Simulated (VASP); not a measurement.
# LiBe4 (R-3m) in VASP: further runs

The runs below take LiBe4 through single point, relaxation of cell and atoms, with PBE.

Everything below comes from runs of VASP 6.6.1. Logs are shortened: lines on timing, memory, paths and dates and some standing lists are left out, and cuts for length are marked.

## 1. The cell of the first run

It takes space group R-3m (No. 166, trigonal). The conventional cell has a = 6.543 Å, b = 6.543 Å, c = 8.333 Å, α = 90.00°, β = 90.00°, γ = 120.00°. Within 2.7 Å of Li (site symmetry -3m) lie 14 Be at 2.06 to 2.57 Å. Li (site symmetry -3m) has 8 Be at 2.11 to 2.22 Å within 2.8 Å. Be (site symmetry 2) has 7 Be at 2.10 to 2.78 Å and 3 Li at 2.22 to 2.57 Å within 2.8 Å. Be (site symmetry 3m) has 2 Li at 2.06 to 2.11 Å and 6 Be at 2.26 Å within 2.7 Å.

The cell was generated, and may not be a known phase.

## 2. Single point, PBE

INCAR

```
SYSTEM = LiBe4
ALGO = Normal ; EDIFF = 1E-6
ENCUT = 750 ; GGA = PE
GGA_COMPAT = .FALSE. ; ISIF = 2
ISMEAR = 0 ; LASPH = .TRUE.
LCHARG = .TRUE. ; LELF = .TRUE.
LREAL = .FALSE. ; LVHAR = .TRUE.
LWAVE = .FALSE. ; NBANDS = 22
NELM = 120 ; PREC = Accurate
SIGMA = 0.2
```

KPOINTS

```
k-points
0
G
  4 4 4
  0 0 0
```

POSCAR

```
LiBe4
1.0
    3.2716594543      1.8888934666      2.7778194689
   -3.2716594543      1.8888934666      2.7778194689
    0.0000000000     -3.7777869332      2.7778194689
Li Be
2 8
Direct
    0.5000000000      0.5000000000      0.5000000000
    0.0000000000      0.0000000000      0.0000000000
    0.3392923896      0.6607076104      0.0000000000
    0.0000000000      0.3392923896      0.6607076104
    0.6607076104      0.0000000000      0.3392923896
    0.6607076104      0.3392923896      0.0000000000
    0.0000000000      0.6607076104      0.3392923896
    0.3392923896      0.0000000000      0.6607076104
    0.7472362751      0.7472362751      0.7472362751
    0.2527637249      0.2527637249      0.2527637249
```

Potentials or basis: VASP PAW PBE potentials, release 64 (Li_sv, Be).

The run is started by

```bash
$ cat potpaw_PBE.64/Li_sv/POTCAR potpaw_PBE.64/Be/POTCAR > POTCAR
$ mpirun -np 1 vasp_std > vasp.out
```

OUTCAR:

```text
SYSTEM = LiBe4
   EDIFF = 1E-6
   ENCUT = 750
   GGA = PE
   ISIF = 2
   ISMEAR = 0
   LASPH = .TRUE.
   LREAL = .FALSE.
   NELM = 120
   PREC = Accurate

 ion  position               nearest neighbor table
   1  0.500  0.500  0.500-   9 2.06  10 2.06
   2  0.000  0.000  0.000-   9 2.11  10 2.11   7 2.22   8 2.22   4 2.22   5 2.22   3 2.22   6 2.22

   3  0.339  0.661  0.000-   6 2.10   7 2.22   8 2.22   2 2.22   9 2.26  10 2.26
   4  0.000  0.339  0.661-   7 2.10   6 2.22   2 2.22   8 2.22  10 2.26   9 2.26
   5  0.661  0.000  0.339-   8 2.10   6 2.22   2 2.22   7 2.22   9 2.26  10 2.26
   6  0.661  0.339  0.000-   3 2.10   4 2.22   5 2.22   2 2.22   9 2.26  10 2.26
   7  0.000  0.661  0.339-   4 2.10   3 2.22   2 2.22   5 2.22   9 2.26  10 2.26
   8  0.339  0.000  0.661-   5 2.10   3 2.22   2 2.22   4 2.22  10 2.26   9 2.26
   9  0.747  0.747  0.747-   1 2.06   2 2.11   3 2.26   6 2.26   5 2.26   7 2.26   4 2.26   8 2.26

  10  0.253  0.253  0.253-   1 2.06   2 2.11   3 2.26   6 2.26   4 2.26   8 2.26   7 2.26   5 2.26

  LATTYP: Found a trigonal (rhomboedric) cell.
 ALAT       =     4.6891315950
 COS(alpha) =     0.0263982686

  Lattice vectors:

 A1 = (   3.2716594543,   1.8888934666,   2.7778194689)
 A2 = (  -3.2716594543,   1.8888934666,   2.7778194689)
 A3 = (   0.0000000000,  -3.7777869332,   2.7778194689)

Analysis of symmetry for initial positions (statically):
=====================================================================
 Subroutine PRICEL returns:
 Original cell was already a primitive cell.

 Routine SETGRP: Setting up the symmetry group for a
 trigonal (rhombohedral) supercell.

 Subroutine GETGRP returns: Found 12 space group operations
 (whereof 12 operations were pure point group operations)
 out of a pool of 12 trial point group operations.

The static configuration has the point symmetry D_3d.

Analysis of symmetry for dynamics (positions and initial velocities):
=====================================================================
 Subroutine PRICEL returns:
 Original cell was already a primitive cell.

 Routine SETGRP: Setting up the symmetry group for a
 trigonal (rhombohedral) supercell.

 Subroutine GETGRP returns: Found 12 space group operations
 (whereof 12 operations were pure point group operations)
 out of a pool of 12 trial point group operations.

The dynamic configuration has the point symmetry D_3d.

 Subroutine INISYM returns: Found 12 space group operations
 (whereof 12 operations are pure point group operations),
 and found     1 'primitive' translations

----------------------------------------------------------------------------------------

                                     Primitive cell

  volume of cell :     102.9985

  direct lattice vectors                    reciprocal lattice vectors
     3.271659454  1.888893467  2.777819469     0.152827642  0.088235080  0.119998199
    -3.271659454  1.888893467  2.777819469    -0.152827642  0.088235080  0.119998199
     0.000000000 -3.777786933  2.777819469     0.000000000 -0.176470161  0.119998199

  length of vectors
     4.689131595  4.689131595  4.689131595     0.213404042  0.213404042  0.213404042

  position of ions in fractional coordinates (direct lattice)
     0.500000000  0.500000000  0.500000000
     0.000000000  0.000000000  0.000000000
     0.339292390  0.660707610  0.000000000
     0.000000000  0.339292390  0.660707610
     0.660707610  0.000000000  0.339292390
     0.660707610  0.339292390  0.000000000
     0.000000000  0.660707610  0.339292390
     0.339292390  0.000000000  0.660707610
     0.747236275  0.747236275  0.747236275
     0.252763725  0.252763725  0.252763725

  ion indices of the primitive-cell ions
   primitive index   ion index
                 1           1
                 2           2
                 3           3
                 4           4
                 5           5
                 6           6
                 7           7
                 8           8
                 9           9
                10          10

----------------------------------------------------------------------------------------

 KPOINTS: k-points

Automatic generation of k-mesh.
 Grid dimensions read from file:
 generate k-points for:    4    4    4

 Generating k-lattice:

  Cartesian coordinates                     Fractional coordinates (reciprocal lattice)
     0.038206911  0.022058770  0.029999550     0.250000000  0.000000000  0.000000000
    -0.038206911  0.022058770  0.029999550     0.000000000  0.250000000  0.000000000
     0.000000000 -0.044117540  0.029999550     0.000000000  0.000000000  0.250000000

  Length of vectors
     0.053351011  0.053351011  0.053351011

  Shift w.r.t. Gamma in fractional coordinates (k-lattice)
     0.000000000  0.000000000  0.000000000

 Subroutine IBZKPT returns following result:
 ===========================================

 Found     13 irreducible k-points:

 Following reciprocal coordinates:
            Coordinates               Weight
  0.000000  0.000000  0.000000      1.000000
  0.250000  0.000000  0.000000      6.000000
  0.500000  0.000000  0.000000      3.000000
  0.250000  0.250000  0.000000      6.000000
  0.500000  0.250000 -0.000000     12.000000
 -0.250000  0.250000  0.000000      6.000000
  0.500000  0.500000  0.000000      3.000000
  0.250000  0.250000  0.250000      2.000000
  0.500000  0.250000  0.250000      6.000000
 -0.250000  0.250000  0.250000      6.000000
  0.500000  0.500000  0.250000      6.000000
 -0.250000  0.500000  0.250000      6.000000
  0.500000  0.500000  0.500000      1.000000
   k-points           NKPTS =     13   k-points in BZ     NKDIM =     13   number of bands    NBANDS=     22
   number of dos      NEDOS =    301   number of ions     NIONS =     10
   total plane-waves  NPLWV =  74088
   dimension x,y,z NGX =    42 NGY =   42 NGZ =   42
   dimension x,y,z NGXF=    84 NGYF=   84 NGZF=   84
   ions per type =               2   8
   NGX,Y,Z   is equivalent  to a cutoff of  14.89, 14.89, 14.89 a.u.
   NGXF,Y,Z  is equivalent  to a cutoff of  29.78, 29.78, 29.78 a.u.
 SYSTEM =  LiBe4
   PREC   = accura    normal or accurate (medium, high low for compatibility)
   ISTART =      0    job   : 0-new  1-cont  2-samecut
   ICHARG =      2    charge: 1-file 2-atom 10-const
   ISPIN  =      1    spin polarized calculation?
   LNONCOLLINEAR =      F non collinear calculations
   LSORBIT =      F    spin-orbit coupling
   LASPH  =      T    aspherical Exc in radial PAW
   ENCUT  =  750.0 eV  55.12 Ry    7.42 a.u.  10.47 10.47 10.47*2*pi/ulx,y,z
   NELM   =    120;   NELMIN=  2; NELMDL= -5     # of ELM steps
   EDIFF  = 0.1E-05   stopping-criterion for ELM
   LREAL  =      F    real-space projection
   EDIFFG = 0.1E-04   stopping-criterion for IOM
   NSW    =      0    number of steps for IOM
   IBRION =     -1    ionic relax: 0-MD 1-quasi-New 2-CG
   NFREE  =      0    steps in history (QN), initial steepest desc. (CG)
   ISIF   =      2    stress and relaxation
   ISYM   =      2    0-nonsym 1-usesym 2-fastsym
   POTIM  = 0.5000    time-step for ionic-motion
   TEBEG  =    0.0;   TEEND  =   0.0 temperature during run
   PSTRESS=    0.0 pullay stress
   NELECT =      22.0000    total number of electrons
   NUPDOWN=      -1.0000    fix difference up-down
   EMIN   =  10.00;   EMAX   =-10.00  energy-range for DOS
   EFERMI =   0.00;   METHOD = LEGACY
   ISMEAR =     0;   SIGMA  =   0.20  broadening in eV -4-tet -1-fermi 0-gaus
   EFERMI_NEDOS =   21; number of points for ismear=-14 and -15
   IALGO  =     38    algorithm
   IMIX   =      4    mixing-type and parameters
     AMIX     =   0.40;   BMIX     =  1.00
     AMIX_MAG =   1.60;   BMIX_MAG =  1.00
  volume/ion in A,a.u.               =      10.30        69.51
  Fermi-wavevector in a.u.,A,eV,Ry     =   0.978601  1.849287 13.029742  0.957659
  Thomas-Fermi vector in A             =   2.109389
   LORBIT       =      0    0 simple, 1 ext, 2 COOP (PROOUT), +10 PAW based schemes
   GGA     = PE    functional components
   LHFCALC =     F    Hartree Fock is set to
   AEXX    =    0.0000 exact exchange contribution
   IVDW    =     0    specifies the selected vdW correction
   LEPSILON=     F    determine dielectric tensor
   LRPA    =     F    only Hartree local field effects (RPA)
 non-spin polarized calculation
 Gauss-broadening in eV      SIGMA  =   0.20
  energy-cutoff  :      750.00
  volume of cell :      103.00
 maximum number of plane-waves:      4823
 NGX is ok and might be reduce to    42

 number of electron      21.9999990 magnetization

 Free energy of the ion-electron system (eV)
  ---------------------------------------------------
  ext. energy  EPLUGINS =         0.00000000
  ---------------------------------------------------
  free energy    TOTEN  =       -28.79135167 eV

  energy without entropy =      -28.72270332  energy(sigma->0) =      -28.75702750

 E-fermi :   3.8761     XC(G=0):  -9.5372

 val. band max:        3.8618123783   @ k =   0.2500   0.0000   0.0000
 cond. band min:       3.9473320735   @ k =  -0.2500   0.2500   0.2500
 fundamental gap:      0.0855196952
 Fermi energy:         3.8761442819

 k-point     1 :       0.0000    0.0000    0.0000
  band No.  band energies     occupation
      1     -41.1948      2.00000
      2     -40.9899      2.00000
      3      -4.3761      2.00000
      4      -0.1418      2.00000
      5       0.2168      2.00000
      6       0.2168      2.00000
[... 14 lines left out ...]
     21      10.5218      0.00000
     22      10.9389      0.00000

 k-point     2 :       0.2500    0.0000    0.0000
  band No.  band energies     occupation
      1     -41.1948      2.00000
      2     -40.9899      2.00000
      3      -4.0705      2.00000
      4      -1.6504      2.00000
      5       0.4441      2.00000
      6       0.5246      2.00000
[... 267 lines left out ...]
 k-point    13 :       0.5000    0.5000    0.5000
  band No.  band energies     occupation
      1     -41.1948      2.00000
      2     -40.9898      2.00000
      3      -1.3818      2.00000
      4      -1.0144      2.00000
      5      -0.8771      2.00000
      6      -0.8771      2.00000
[... 14 lines left out ...]
     21      10.2179      0.00000
     22      11.5763      0.00000

------------------------ aborting loop because EDIFF is reached ----------------------------------------

  FORCE on cell =-STRESS in cart. coord.  units (eV):
  Direction    XX          YY          ZZ          XY          YZ          ZX
  --------------------------------------------------------------------------------------
  -------------------------------------------------------------------------------------
  Total        0.0880766      0.0880766      0.0210166     -0.0000000     -0.0000000      0.0000000
  in kB        1.3700625      1.3700625      0.3269208     -0.0000000     -0.0000000      0.0000000
  external PRESSURE =       1.0223486 kB  Pullay stress =       0.0000000 kB

 VOLUME and BASIS-vectors are now :
 -----------------------------------------------------------------------------
  energy-cutoff  :      750.00
  volume of cell :      103.00
      direct lattice vectors                 reciprocal lattice vectors
     3.271659454  1.888893467  2.777819469     0.152827642  0.088235080  0.119998199
    -3.271659454  1.888893467  2.777819469    -0.152827642  0.088235080  0.119998199
     0.000000000 -3.777786933  2.777819469     0.000000000 -0.176470161  0.119998199

 POSITION                                       TOTAL-FORCE (eV/Angst)
 -----------------------------------------------------------------------------------
      0.00000      0.00000      4.16673        -0.000000     -0.000000      0.000000
      0.00000      0.00000      0.00000        -0.000000     -0.000000      0.000000
     -1.05156      1.88889      2.77782        -0.006107     -0.000000      0.000000
     -1.11005     -1.85513      2.77782         0.003053     -0.005288      0.000000
      2.16161     -0.03377      2.77782         0.003053      0.005288      0.000000
      1.05156      1.88889      2.77782         0.006107     -0.000000      0.000000
     -2.16161     -0.03377      2.77782        -0.003053      0.005288      0.000000
      1.11005     -1.85513      2.77782        -0.003053     -0.005288      0.000000
      0.00000      0.00000      6.22706        -0.000000     -0.000000      0.005148
      0.00000      0.00000      2.10640        -0.000000     -0.000000     -0.005148
 -----------------------------------------------------------------------------------
    total drift:                               -0.000000      0.000000     -0.000000

  FREE ENERGIE OF THE ION-ELECTRON SYSTEM (eV)
  ---------------------------------------------------
  free  energy   TOTEN  =       -28.7913516705 eV

  energy  without entropy=      -28.7227033244  energy(sigma->0) =      -28.75702750
```

It took 47 s on 1 thread of Intel Xeon 8481C, shared host; peak memory 0.27 GiB.

What came out:

| Item | Value |
| --- | --- |
| Free energy | -28.7914 eV |
| Pressure | 0.1 GPa |
| Largest force | 0.006 eV/Å |
| Band gap on the k mesh | zero (bands 11 and 12 overlap by 3.83 eV) |

Forces in eV/Å, atoms in the order of the input:
```
Li   0.000  0.000  0.000
Li   0.000  0.000  0.000
Be  -0.006  0.000  0.000
Be   0.003 -0.005  0.000
Be   0.003  0.005  0.000
Be   0.006  0.000  0.000
Be  -0.003  0.005  0.000
Be  -0.003 -0.005  0.000
Be   0.000  0.000  0.005
Be   0.000  0.000 -0.005
```

Stress tensor (GPa, compression positive):
```
0.14 0.00 0.00
0.00 0.14 0.00
0.00 0.00 0.03
```

## 3. Relaxation of cell and atoms, PBE

INCAR

```
  PREC = Accurate
  ENCUT = 750
  EDIFF = 1E-7
  ISMEAR = 0
  SIGMA = 0.2
  LREAL = False
  LASPH = True
  NELM = 120
  ALGO = Normal
  ISIF = 3
  LWAVE = False
  LCHARG = False
  GGA = PE
  IBRION = 2
  NSW = 36
  EDIFFG = -0.08
  GGA_COMPAT = False
  NELMIN = 4
```

KPOINTS

```
Automatic mesh
0
Gamma
  5 5 5
```

POSCAR

```
LiBe4
1.0
    2.0344147500      1.1745699000      3.3114423400
   -2.0344147500      1.1745699000      3.3114423400
    0.0000000000     -2.3491398000      3.3114423400
Li Be
1 4
Direct
    0.0000000000      0.0000000000      0.0000000000
    0.5000000000      0.5000000000      0.0000000000
    0.0000000000      0.5000000000      0.5000000000
    0.5000000000      0.0000000000      0.5000000000
    0.5000000000      0.5000000000      0.5000000000
```

Potentials or basis: VASP PAW PBE potentials, release 64 (Li_sv, Be).

The run is started by

```bash
$ cat potpaw_PBE.64/Li_sv/POTCAR potpaw_PBE.64/Be/POTCAR > POTCAR
$ mpirun -np 1 vasp_std > vasp.out
```

Run time: 4.6 min. Hardware: 1 thread of Intel Xeon 8481C, shared host; peak memory 0.21 GiB.

It converged, with:

```yaml
Free_energy: -14.8246 eV
Relaxed_volume: 11.21 Å³/atom
Relaxed_cell: a = 3.827 Å, b = 3.827 Å, c = 3.827 Å, α = 89.47°, β = 89.47°, γ = 89.47°
Space_group_after_relaxing_to_0.1_Å: Pm-3m (No. 221)
Energy_gained_by_relaxing: 429.7 meV/atom
Ionic_steps: 12
Pressure_after_relaxing: 0.0 GPa
Band_gap_on_the_k_mesh: zero (an odd number of electrons rules out a gap without spin polarisation)
```

Step by step:
| step | energy change (eV) | largest force (eV/Å) | pressure (GPa) | volume (Å³) |
| --- | --- | --- | --- | --- |
| 1 | 0.0000 | 0.0000 | 23.79 | 47.48 |
| 2 | -1.1808 | 0.0000 | 2.50 | 57.69 |
| 3 | -1.2754 | 0.0000 | -1.83 | 61.39 |
| 4 | -1.2806 | 0.0000 | -2.89 | 62.49 |
| 5 | -1.4178 | 0.0000 | -2.47 | 61.07 |
| 6 | -1.8781 | 0.0000 | 0.43 | 56.38 |
| 7 | -1.5435 | 0.0000 | 20.56 | 45.01 |
| 8 | -2.0011 | 0.0000 | 6.47 | 51.54 |
| 9 | -2.0870 | 0.0000 | 3.89 | 53.09 |
| 10 | -2.1357 | 0.0000 | 1.52 | 54.82 |
| 11 | -2.1206 | 0.0000 | -2.09 | 57.74 |
| 12 | -2.1484 | 0.0000 | -0.03 | 56.06 |

Final structure:
```
CELL_PARAMETERS angstrom
2.69382 1.55528 2.23021
-2.69382 1.55528 2.23021
0.00000 -3.11056 2.23021
ATOMIC_POSITIONS crystal
Li 0.00000 0.00000 0.00000
Be 0.50000 0.50000 0.00000
Be 0.00000 0.50000 0.50000
Be 0.50000 0.00000 0.50000
Be 0.50000 0.50000 0.50000
```

Levels at points of the mesh, in eV from the Fermi level:
```csv
k point,band 2,band 3,band 4,band 5,band 6,band 7,band 8,band 9
"(0.00, 0.00, 0.00)",-8.22,-2.38,-2.35,-2.35,2.37,2.37,4.13,5.94
```

Caveat: the k points lie up to 0.33 Å⁻¹ apart in the final cell, too coarse for converged energies and pressures of a metal; the volume moved by over 15 % at a fixed basis, so the end points are rough.

The gap in the log of VASP goes by the Fermi energy; the results here count the filled bands.